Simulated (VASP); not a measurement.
A run of VASP 6.6.1 is set up as follows.

Contents of INCAR:

```
SYSTEM = Hf
PREC     = Accurate       ! precision mode
ENCUT    = 500            ! plane-wave cutoff, eV
EDIFF    = 1E-6           ! SCF threshold, eV
ISMEAR   = -1             ! smearing method
SIGMA    = 0.08           ! smearing width, eV
LREAL    = .False.        ! projectors in reciprocal space
LASPH    = .True.         ! aspherical terms in the spheres
NELM     = 120            ! most SCF steps
ALGO     = Normal         ! electronic algorithm
ISIF     = 2              ! what is computed and relaxed
LWAVE    = .False.        ! write WAVECAR
LCHARG   = .True.         ! write CHGCAR
GGA      = CA             ! functional
LELF     = .True.         ! ELF
LVHAR    = .True.       
NBANDS   = 17             ! bands
GGA_COMPAT= .False.
```

Contents of KPOINTS:

```
Automatic mesh
0
Gamma
  15 15 8
  0 0 0
```

File POSCAR:

```
Hf
1.0
    2.9764222139      0.0000000000      0.0000000000
   -1.4882111070      2.5776572496      0.0000000000
    0.0000000000      0.0000000000      4.7782143529
Hf
2
Direct
    0.3333333333      0.6666666667      0.2500000000
    0.6666666667      0.3333333333      0.7500000000
```

Potentials or basis: VASP PAW LDA potentials, release 64 (Hf_pv).

Launch:

```bash
$ cat potpaw_LDA.64/Hf_pv/POTCAR > POTCAR
$ mpirun -np 1 vasp_std > vasp.out
```

(1) What does it give for the band gap on the k mesh?

(2) What does it give for the pressure?

Answers

(1) zero (bands 10 and 11 overlap by 1.66 eV).

(2) 19.2 GPa.

Caveat: the cell stands under pressure; spin-orbit coupling is left out, which moves the levels of the heavy elements.

Cost: the LDA single point behind this (2 atoms in its input) took 57 s (wall time) on one MPI rank of Intel Xeon 8481C. The host was shared with other jobs.
